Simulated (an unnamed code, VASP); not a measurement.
Two plane-wave programs on MgO

INCAR

```
SYSTEM = MgO
PREC = Accurate
ENCUT = 520
EDIFF = 1E-6
ISMEAR = 0
SIGMA = 0.05
LREAL = .False.
LASPH = .True.
NELM = 80
ALGO = Normal
ISIF = 2
LWAVE = .False.
LCHARG = .True.
GGA = PS
LELF = .True.
LVHAR = .True.
NBANDS = 36
```

Contents of KPOINTS:

```
Automatic mesh
0
Gamma
  9 9 2
  0 0 0
```

The input POSCAR:

```
MgO
1.0
    2.1075959645     -2.1075959645      0.0000000000
    2.1075959645      0.0000000000     -2.1075959645
   10.1394476476      9.2964092618      8.4533708760
Mg O
6 6
Direct
    1.0000000000     -0.1360264531      0.3400661328
    0.3333333333      0.2577630816      0.1889256293
    0.6666666667      0.4701840121      0.4912066363
    1.0000000000      0.6826049427      0.7934876432
    0.3333333333      0.0763944774      0.6423471398
    0.6666666667      0.6515526163      0.0377851259
    0.6666666667      0.5608683142      0.2644958811
    0.0000000000     -0.0453421510      0.1133553776
    0.3333333333      0.1670787795      0.4156363846
    0.6666666667      0.3794997101      0.7179173915
    1.0000000000      0.7732892448      0.5667768880
    0.3333333333     -0.0142898247      0.8690578950
```

Input for the unnamed code:

```yaml
crystal:
  lattice:
    - [2.1075959645, -2.1075959645, 0.0]
    - [2.1075959645, 0.0, -2.1075959645]
    - [10.1394476476, 9.2964092618, 8.453370876]
  atoms:
    - { symbol: Mg, position: [1.0, -0.1360264531, 0.3400661328] }
    - { symbol: Mg, position: [0.3333333333, 0.2577630816, 0.1889256293] }
    - { symbol: Mg, position: [0.6666666667, 0.4701840121, 0.4912066363] }
    - { symbol: Mg, position: [1.0, 0.6826049427, 0.7934876432] }
    - { symbol: Mg, position: [0.3333333333, 0.0763944774, 0.6423471398] }
    - { symbol: Mg, position: [0.6666666667, 0.6515526163, 0.0377851259] }
    - { symbol: O, position: [0.6666666667, 0.5608683142, 0.2644958811] }
    - { symbol: O, position: [0.0, -0.045342151, 0.1133553776] }
    - { symbol: O, position: [0.3333333333, 0.1670787795, 0.4156363846] }
    - { symbol: O, position: [0.6666666667, 0.3794997101, 0.7179173915] }
    - { symbol: O, position: [1.0, 0.7732892448, 0.566776888] }
    - { symbol: O, position: [0.3333333333, -0.0142898247, 0.869057895] }
basis:
  ecutwfc: 520.0
kpoints:
  mp_grid: { grid: [9, 9, 2] }
hamiltonian:
  xc: pbesol
  pseudopotentials: { kind: paw, paw: { folder: soft_1 } }
scf:
  occupations: { method: gaussian, width: 0.05 }
output:
  forces: true
  stress: true
  eigenvalues: true
```

Alike in both runs: task single point; functional PBEsol; k mesh 9 × 9 × 2; occupations gaussian, width 0.05 eV; no spin polarisation.

|  | VASP | unnamed code |
| --- | --- | --- |
| version | VASP 6.6.1 | unnamed code |
| potentials or method | VASP PAW PBE potentials, release 64 (Mg, O) | scalar-relativistic, plane waves, PAW |
| plane-wave cutoff (eV) | 520 | 520 |
| valence electrons in the cell | 48 | 96 |

The unnamed code gave:

```
gap on the k mesh at the Fermi level (eV)                     : none
pressure (GPa)                                                : -1.1
traceless stress, the component that is largest in VASP (GPa) : -4.01
rms of the force components (eV/Å)                            : 0.567
```

**Question.** Which values does VASP return?

**Answer.** gap on the k mesh at the Fermi level (eV): none; pressure (GPa): -1.6; traceless stress, the component that is largest in VASP (GPa): -4.00; rms of the force components (eV/Å): 0.563.

VASP's potentials were made for PBE, not for PBEsol, and the unnamed code warns of the same on its side. Atom by atom the forces differ by 0.006 eV/Å (rms over components). A gap of «none» marks a metal or a gap that the smearing closes. The functional is the same, so the differences come from potentials, cutoffs and numerics. VASP's potentials hold 48 valence electrons a cell and the unnamed code's 96, so a difference there can come from the potentials and not from the codes.

How long it took:

|  | unnamed code | VASP |
| --- | --- | --- |
| wall time | 95 s | not given |
| run on | 2 threads | 1 core |
| processor | Arm Neoverse N1 | Intel Xeon 6975P-C (Granite Rapids) |
| launch command | `dft run input.yaml --threads 2 --pin off --max-ram 4096MiB --backend cpu --events-out ev --progress --plain --runs-dir out` | `mpirun -np 1 vasp_std > vasp.out` |

Each time is that of a single run on a host shared with other jobs, which can slow it. A run may also have computed things that aren't shown. The unnamed code was a development build.
